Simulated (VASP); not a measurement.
# Si (I4_1/amd) in VASP: single point with HSE06

Aim: the single point of Si with HSE06.

Program: VASP 6.6.1. These are calculated values, not measurements. Logs are shortened: lines on timing, memory, paths and dates and some standing lists are left out, and cuts for length are marked.

## 1. The cell of the first run

Symmetry: I4_1/amd, No. 141, tetragonal system. Conventional cell: a = 3.850 Å, b = 3.850 Å, c = 5.404 Å, α = 90.00°, β = 90.00°, γ = 90.00°. Si (site symmetry -4m2) has 4 Si at 2.35 Å within 3.1 Å.

## 2. Single point, HSE06 (uniaxial z strain -0.7%)

POSCAR

```
Si
1.0
    0.0000000000      2.7221197381      2.7022482640
    2.7221197381      0.0000000000      2.7022482640
    2.7221197381      2.7221197381      0.0000000000
Si
2
Direct
    0.2500000000      0.2500000000      0.2500000000
    0.0000000000      0.0000000000      0.0000000000
```

INCAR.step1

```
ALGO = Normal
EDIFF = 1E-5
ENCUT = 520
GGA = PE
ISIF = 2
ISMEAR = 0
LASPH = True
LCHARG = False
LREAL = False
LWAVE = True
NBANDS = 11
NELM = 60
PREC = Accurate
SIGMA = 0.01
```

INCAR.step2

```
ALGO = Normal
EDIFF = 1E-7
ENCUT = 520
GGA = PE
HFSCREEN = 0.2079
ISIF = 2
ISMEAR = 0
ISTART = 1
LASPH = True
LCHARG = False
LHFCALC = True
LREAL = False
LWAVE = False
NBANDS = 11
NELM = 60
PREC = Accurate
PRECFOCK = Normal
SIGMA = 0.01
```

KPOINTS

```
k-points
0
Gamma
  6 6 6
```

Potentials or basis: VASP PAW PBE potentials, release 64 (Si).

Command:

```console
> cat potpaw_PBE.64/Si/POTCAR > POTCAR
> cp INCAR.step1 INCAR
> mpirun -np 1 vasp_std > vasp.out
> cp INCAR.step2 INCAR
> mpirun -np 1 vasp_std > vasp.out
```

OUTCAR:

```text
EDIFF = 1E-7
   ENCUT = 520
   GGA = PE
   HFSCREEN = 0.2079
   ISIF = 2
   ISMEAR = 0
   ISTART = 1
   LASPH = True
   LHFCALC = True
   LREAL = False
   NELM = 60
   PREC = Accurate
   PRECFOCK = Normal

 ion  position               nearest neighbor table
   1  0.250  0.250  0.250-   2 2.35   2 2.35   2 2.35   2 2.35
   2  0.000  0.000  0.000-   1 2.35   1 2.35   1 2.35   1 2.35

  LATTYP: Found a body centered tetragonal cell.
 ALAT       =     3.8496586520
 C/A-ratio  =     1.4038898034

  Lattice vectors:

 A1 = (   0.0000000000,  -2.7221197381,  -2.7022482640)
 A2 = (   0.0000000000,   2.7221197381,  -2.7022482640)
 A3 = (   2.7221197381,   0.0000000000,   2.7022482640)

Analysis of symmetry for initial positions (statically):
=====================================================================
 Subroutine PRICEL returns:
 Original cell was already a primitive cell.

 Routine SETGRP: Setting up the symmetry group for a
 body centered tetragonal supercell.

 Subroutine GETGRP returns: Found 16 space group operations
 (whereof  8 operations were pure point group operations)
 out of a pool of 16 trial point group operations.

The static configuration has the point symmetry D_2d.
 The point group associated with its full space group is D_4h.

Analysis of symmetry for dynamics (positions and initial velocities):
=====================================================================
 Subroutine PRICEL returns:
 Original cell was already a primitive cell.

 Routine SETGRP: Setting up the symmetry group for a
 body centered tetragonal supercell.

 Subroutine GETGRP returns: Found 16 space group operations
 (whereof  8 operations were pure point group operations)
 out of a pool of 16 trial point group operations.

The dynamic configuration has the point symmetry D_2d.
 The point group associated with its full space group is D_4h.

 Subroutine INISYM returns: Found 16 space group operations
 (whereof  8 operations are pure point group operations),
 and found     1 'primitive' translations

----------------------------------------------------------------------------------------

                                     Primitive cell

  volume of cell :      40.0470

  direct lattice vectors                    reciprocal lattice vectors
     0.000000000  2.722119738  2.702248264    -0.183680384  0.183680384  0.185031112
     2.722119738  0.000000000  2.702248264     0.183680384 -0.183680384  0.185031112
     2.722119738  2.722119738  0.000000000     0.183680384  0.183680384 -0.185031112

  length of vectors
     3.835633135  3.835633135  3.849658652     0.318925508  0.318925508  0.318925508

  position of ions in fractional coordinates (direct lattice)
     0.250000000  0.250000000  0.250000000
     0.000000000  0.000000000  0.000000000

  ion indices of the primitive-cell ions
   primitive index   ion index
                 1           1
                 2           2

----------------------------------------------------------------------------------------

 KPOINTS: k-points

Automatic generation of k-mesh.
 Grid dimensions read from file:
 generate k-points for:    6    6    6

 Generating k-lattice:

  Cartesian coordinates                     Fractional coordinates (reciprocal lattice)
    -0.030613397  0.030613397  0.030838519     0.166666667  0.000000000  0.000000000
     0.030613397 -0.030613397  0.030838519     0.000000000  0.166666667  0.000000000
     0.030613397  0.030613397 -0.030838519     0.000000000  0.000000000  0.166666667

  Length of vectors
     0.053154251  0.053154251  0.053154251

  Shift w.r.t. Gamma in fractional coordinates (k-lattice)
     0.000000000  0.000000000  0.000000000

 Subroutine IBZKPT returns following result:
 ===========================================

 Found     30 irreducible k-points:

 Following reciprocal coordinates:
            Coordinates               Weight
  0.000000  0.000000  0.000000      1.000000
  0.166667  0.000000  0.000000      8.000000
  0.333333  0.000000  0.000000      8.000000
  0.500000  0.000000  0.000000      4.000000
  0.166667  0.166667  0.000000      2.000000
  0.333333  0.166667  0.000000      8.000000
[... 16 lines left out ...]
  0.333333  0.000000  0.333333      4.000000
  0.500000  0.000000  0.333333     16.000000
 [... further k-points ...]
   k-points           NKPTS =     30   k-points in BZ     NKDIM =    216   number of bands    NBANDS=     11
   number of dos      NEDOS =    301   number of ions     NIONS =      2
   total plane-waves  NPLWV =  27000
   dimension x,y,z NGX =    30 NGY =   30 NGZ =   30
   dimension x,y,z NGXF=    60 NGYF=   60 NGZF=   60
   ions per type =               2
   NGX,Y,Z   is equivalent  to a cutoff of  13.00, 13.00, 12.96 a.u.
   NGXF,Y,Z  is equivalent  to a cutoff of  26.01, 26.01, 25.91 a.u.
 SYSTEM =  unknown system
   PREC   = accura    normal or accurate (medium, high low for compatibility)
   ISTART =      1    job   : 0-new  1-cont  2-samecut
   ICHARG =      0    charge: 1-file 2-atom 10-const
   ISPIN  =      1    spin polarized calculation?
   LNONCOLLINEAR =      F non collinear calculations
   LSORBIT =      F    spin-orbit coupling
   LASPH  =      T    aspherical Exc in radial PAW
   ENCUT  =  520.0 eV  38.22 Ry    6.18 a.u.   7.13  7.13  7.16*2*pi/ulx,y,z
   NELM   =     60;   NELMIN=  2; NELMDL=  0     # of ELM steps
   EDIFF  = 0.1E-06   stopping-criterion for ELM
   LREAL  =      F    real-space projection
   EDIFFG = 0.1E-05   stopping-criterion for IOM
   NSW    =      0    number of steps for IOM
   IBRION =     -1    ionic relax: 0-MD 1-quasi-New 2-CG
   NFREE  =      0    steps in history (QN), initial steepest desc. (CG)
   ISIF   =      2    stress and relaxation
   ISYM   =      3    0-nonsym 1-usesym 2-fastsym
   POTIM  = 0.5000    time-step for ionic-motion
   TEBEG  =    0.0;   TEEND  =   0.0 temperature during run
   PSTRESS=    0.0 pullay stress
   NELECT =       8.0000    total number of electrons
   NUPDOWN=      -1.0000    fix difference up-down
   EMIN   =  10.00;   EMAX   =-10.00  energy-range for DOS
   EFERMI =   0.00;   METHOD = LEGACY
   ISMEAR =     0;   SIGMA  =   0.01  broadening in eV -4-tet -1-fermi 0-gaus
   EFERMI_NEDOS =   21; number of points for ismear=-14 and -15
   IALGO  =     38    algorithm
   IMIX   =      1    mixing-type and parameters
     AMIX     =   0.40;   BMIX     =  1.00
     AMIX_MAG =   1.60;   BMIX_MAG =  1.00
  volume/ion in A,a.u.               =      20.02       135.13
  Fermi-wavevector in a.u.,A,eV,Ry     =   0.957007  1.808480 12.461054  0.915862
  Thomas-Fermi vector in A             =   2.085986
   LORBIT       =      0    0 simple, 1 ext, 2 COOP (PROOUT), +10 PAW based schemes
   GGA     = PE    functional components
   LHFCALC =     T    Hartree Fock is set to
   PRECFOCK=normal    Normal, Fast or Accurate (Low or Medium for compatibility)
   ENCUT4O =  -1.0   cutoff for four orbital integrals eV
   NKREDX  =     1    reduce k-point grid by
   NKREDY  =     1    reduce k-point grid by
   NKREDZ  =     1    reduce k-point grid by
   AEXX    =    0.2500 exact exchange contribution
   HFSCREEN=    0.2079 screening length (either q_TF or 0.3 A-1)
   HFSCREENC=   0.2079 screening length for correlation (either q_TF or 0.3 A-1)
   ENCUTFOCK=  -1.0 apply spherical cutoff to Coloumb kernel
   IVDW    =     0    specifies the selected vdW correction
   LEPSILON=     F    determine dielectric tensor
   LRPA    =     F    only Hartree local field effects (RPA)
 non-spin polarized calculation
 Gauss-broadening in eV      SIGMA  =   0.01
  energy-cutoff  :      520.00
  volume of cell :       40.05
 maximum number of plane-waves:      1098
 NGX is ok and might be reduce to    30

 number of electron       8.0000000 magnetization

 Free energy of the ion-electron system (eV)
  ---------------------------------------------------
  ext. energy  EPLUGINS =         0.00000000
  ---------------------------------------------------
  free energy    TOTEN  =       -12.53247629 eV

  energy without entropy =      -12.53247629  energy(sigma->0) =      -12.53247629

 E-fermi :   5.6161     XC(G=0):  -7.8471

 val. band max:        5.5101415529   @ k =   0.0000   0.0000   0.0000
 cond. band min:       6.7258298489   @ k =   0.5000   0.5000   0.0000
 fundamental gap:      1.2156882961
 Fermi energy:         5.6160622646

 k-point     1 :       0.0000    0.0000    0.0000
  band No.  band energies     occupation
      1      -7.8125      2.00000
      2       5.4559      2.00000
      3       5.4559      2.00000
      4       5.5101      2.00000
      5       8.7827      0.00000
      6       8.8093      0.00000
      7       8.8093      0.00000
      8       9.7962      0.00000
      9      14.1889      0.00000
     10      14.2713      0.00000
     11      14.3297      0.00000

 k-point     2 :       0.1667    0.0000    0.0000
  band No.  band energies     occupation
      1      -7.4120      2.00000
      2       2.9176      2.00000
      3       4.9767      2.00000
      4       5.0250      2.00000
      5       8.5848      0.00000
      6       9.4854      0.00000
      7       9.4905      0.00000
      8      11.9289      0.00000
      9      13.5114      0.00000
     10      13.5995      0.00000
     11      15.4924      0.00000

 k-point     3 :       0.3333    0.0000    0.0000
  band No.  band energies     occupation
      1      -6.2836      2.00000
      2      -0.3956      2.00000
      3       4.3561      2.00000
      4       4.4229      2.00000
      5       7.9568      0.00000
      6       9.7732      0.00000
      7       9.8249      0.00000
      8      14.3345      0.00000
      9      14.5196      0.00000
     10      14.5448      0.00000
     11      15.6529      0.00000

 k-point     4 :       0.5000    0.0000    0.0000
  band No.  band energies     occupation
      1      -5.2197      2.00000
      2      -2.2362      2.00000
      3       4.1260      2.00000
      4       4.2008      2.00000
      5       7.7166      0.00000
      6       9.5812      0.00000
      7       9.6463      0.00000
      8      14.0947      0.00000
      9      17.2327      0.00000
     10      17.3180      0.00000
     11      17.9665      0.00000

 k-point     5 :       0.1667    0.1667    0.0000
  band No.  band energies     occupation
      1      -7.2712      2.00000
      2       3.3325      2.00000
      3       4.1771      2.00000
      4       4.1771      2.00000
      5       7.8154      0.00000
      6      10.6726      0.00000
      7      10.7082      0.00000
      8      10.7082      0.00000
      9      13.1760      0.00000
     10      14.7670      0.00000
     11      16.2228      0.00000
[... 211 lines left out ...]
 k-point    21 :      -0.1667    0.3333    0.1667
  band No.  band energies     occupation
      1      -5.2745      2.00000
      2      -0.7434      2.00000
      3       1.6272      2.00000
      4       2.9787      2.00000
      5       9.0728      0.00000
      6       9.9434      0.00000
      7      10.5481      0.00000
      8      13.6736      0.00000
      9      15.6602      0.00000
     10      16.5464      0.00000
     11      19.8195      0.00000

 k-point    22 :      -0.3333    0.5000    0.1667
  band No.  band energies     occupation
      1      -3.0387      2.00000
      2      -3.0387      2.00000
      3       1.4926      2.00000
      4       1.4926      2.00000
      5       8.8771      0.00000
      6       8.8771      0.00000
      7      13.2906      0.00000
      8      13.2906      0.00000
      9      17.3948      0.00000
     10      17.3948      0.00000
     11      19.8142      0.00000

 k-point    23 :       0.3333    0.0000    0.3333
  band No.  band energies     occupation
      1      -5.7046      2.00000
      2      -0.0559      2.00000
      3       2.8443      2.00000
      4       2.8546      2.00000
      5       6.8077      0.00000
      6       8.1451      0.00000
      7      13.7874      0.00000
      8      13.9303      0.00000
      9      16.4883      0.00000
     10      16.6443      0.00000
     11      19.7028      0.00000

 k-point    24 :       0.5000    0.0000    0.3333
  band No.  band energies     occupation
      1      -4.4073      2.00000
      2      -1.7988      2.00000
      3       1.5287      2.00000
      4       2.6951      2.00000
      5       7.1657      0.00000
      6       8.9289      0.00000
      7      13.9776      0.00000
      8      14.1416      0.00000
      9      17.3201      0.00000
     10      17.5039      0.00000
     11      19.1336      0.00000

 [... further k-points ...]

------------------------ aborting loop because EDIFF is reached ----------------------------------------

  FORCE on cell =-STRESS in cart. coord.  units (eV):
  Direction    XX          YY          ZZ          XY          YZ          ZX
  --------------------------------------------------------------------------------------
  -------------------------------------------------------------------------------------
  Total       -0.0156111     -0.0156111      0.1782094      0.0000000      0.0000000      0.0000000
  in kB       -0.6245599     -0.6245599      7.1297036      0.0000000      0.0000000      0.0000000
  external PRESSURE =       1.9601946 kB  Pullay stress =       0.0000000 kB

 VOLUME and BASIS-vectors are now :
 -----------------------------------------------------------------------------
  energy-cutoff  :      520.00
  volume of cell :       40.05
      direct lattice vectors                 reciprocal lattice vectors
     0.000000000  2.722119738  2.702248264    -0.183680384  0.183680384  0.185031112
     2.722119738  0.000000000  2.702248264     0.183680384 -0.183680384  0.185031112
     2.722119738  2.722119738  0.000000000     0.183680384  0.183680384 -0.185031112

 POSITION                                       TOTAL-FORCE (eV/Angst)
 -----------------------------------------------------------------------------------
      1.36106      1.36106      1.35112         0.000000     -0.000000     -0.000000
      0.00000      0.00000      0.00000         0.000000      0.000000      0.000000
 -----------------------------------------------------------------------------------
    total drift:                                0.000000      0.000000      0.000000

  FREE ENERGIE OF THE ION-ELECTRON SYSTEM (eV)
  ---------------------------------------------------
  free  energy   TOTEN  =       -12.5324762916 eV

  energy  without entropy=      -12.5324762916  energy(sigma->0) =      -12.53247629
```

Run time: 28 min. Hardware: 1 thread of Intel Xeon Platinum 8259CL at 2.50GHz (Skylake/Cascade Lake), shared host; peak memory 0.28 GiB.

What came out:

| Item | Value |
| --- | --- |
| Free energy | -12.5325 eV |
| Pressure | 0.2 GPa |
| Band gap on the k mesh | 1.22 eV (least direct gap 3.27 eV) |

Stress tensor (GPa, compression positive):
```
-0.06  0.00  0.00
 0.00 -0.06  0.00
 0.00  0.00  0.71
```

Levels at points of the mesh, in eV from the valence-band top:
```
           k point  band 2  band 3  band 4  band 5  band 6  band 7
(0.00, 0.00, 0.00)   -0.05   -0.05    0.00    3.27    3.30    3.30
(0.50, 0.00, 0.00)   -7.75   -1.38   -1.31    2.21    4.07    4.14
(0.50, 0.50, 0.00)   -8.67   -3.21   -3.21    1.22    1.22   11.44
(0.50, 0.00, 0.50)   -8.72   -3.15   -3.15    1.28    1.28   11.44
```

Caveat: the cell differs from its parent crystal (uniaxial z strain -0.7%); the PAW data sets were made with another functional, which shifts forces and pressure a little. A k mesh can miss the band edges.
